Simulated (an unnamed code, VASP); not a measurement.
## Sb in VASP and in the unnamed code

File POSCAR:

```
Sb
1.0
   -1.4749949733      1.4749949733      1.4749949733
    1.4749949733     -1.4749949733      1.4749949733
    1.4749949733      1.4749949733     -1.4749949733
Sb
1
Direct
    0.0000000000      0.0000000000      0.0000000000
```

File INCAR.step1:

```
SYSTEM = Sb
PREC = Accurate ; ENCUT = 550
ISMEAR = 0 ; SIGMA = 0.1
LREAL = .FALSE. ; LASPH = .TRUE.
NELM = 120 ; GGA = PE
ALGO = Normal ; EDIFF = 1E-5
LWAVE = .TRUE. ; LCHARG = .FALSE.
GGA_COMPAT = .FALSE. ; IBRION = 2
ISIF = 3 ; EDIFFG = -0.005
NELMIN = 4 ; NSW = 100
```

Contents of INCAR.step2:

```
SYSTEM = Sb
PREC = Accurate ; ENCUT = 550
EDIFF = 1E-7 ; ISMEAR = 0
SIGMA = 0.1 ; LREAL = .FALSE.
LASPH = .TRUE. ; NELM = 120
ALGO = Normal ; ISIF = 3
LWAVE = .FALSE. ; LCHARG = .FALSE.
METAGGA = R2SCAN ; LMIXTAU = .TRUE.
IBRION = 2 ; NSW = 80
EDIFFG = -0.05 ; ISTART = 1
GGA_COMPAT = .FALSE. ; NELMIN = 4
```

The input KPOINTS:

```
regular mesh
0
G
  10 10 10
  0 0 0
```

Input for the unnamed code:

```yaml
crystal:
  lattice:
    - [-1.4749949733, 1.4749949733, 1.4749949733]
    - [1.4749949733, -1.4749949733, 1.4749949733]
    - [1.4749949733, 1.4749949733, -1.4749949733]
  atoms:
    - { symbol: Sb, position: [0.0, 0.0, 0.0] }
basis:
  ecutwfc: 500
kpoints:
  mp_grid: { grid: [10, 10, 10] }
hamiltonian:
  xc: r2scan
scf:
  occupations: { method: gaussian, width: 0.1 }
output:
  forces: true
  stress: true
  eigenvalues: true
relax:
  adjacent_minimum: "off"
  f_tol: 0.05
  max_steps: 60
  cell: { stress_tol: 0.5 }
```

Alike in both runs: task relaxation of cell and atoms; functional r2SCAN; k mesh 10 × 10 × 10; occupations gaussian, width 0.1 eV; no spin polarisation.

|  | VASP | unnamed code |
| --- | --- | --- |
| version | VASP 6.6.1 | unnamed code |
| potentials or method | VASP PAW PBE potentials, release 64 (Sb), cutoff 550 eV | scalar-relativistic, plane waves, PAW |
| valence electrons in the cell | 5 | 15 |

```csv
,VASP,unnamed code,unnamed code less VASP
"gap on the k mesh at the Fermi level, each at its own relaxed structure (eV)",none,none,-
relaxed volume (Å³/atom),27.20,27.21,+0.005
relaxed cell length with the largest relative difference (Å),3.282,3.282,+0.0002
```

VASP's potentials were made for PBE, not for r2SCAN. A gap of «none» marks a metal or a gap that the smearing closes. VASP's potentials hold 5 valence electrons a cell and the unnamed code's 15, so a difference there can come from the potentials and not from the codes.

Spin-orbit coupling is off throughout. Noted on VASP's run: the volume moved by over 15 %.

Run times:

- unnamed code: 33 s of wall time on 1 thread (processor not recorded), started by `dft run input.yaml --threads 1 --pin off --max-ram 1331MiB --backend cpu --events-out ev --progress --plain --runs-dir out`.

Each time is that of a single run on a host shared with other jobs, which can slow it. The unnamed code's time covers its whole relaxation, of 12 steps. The unnamed code was a development build.
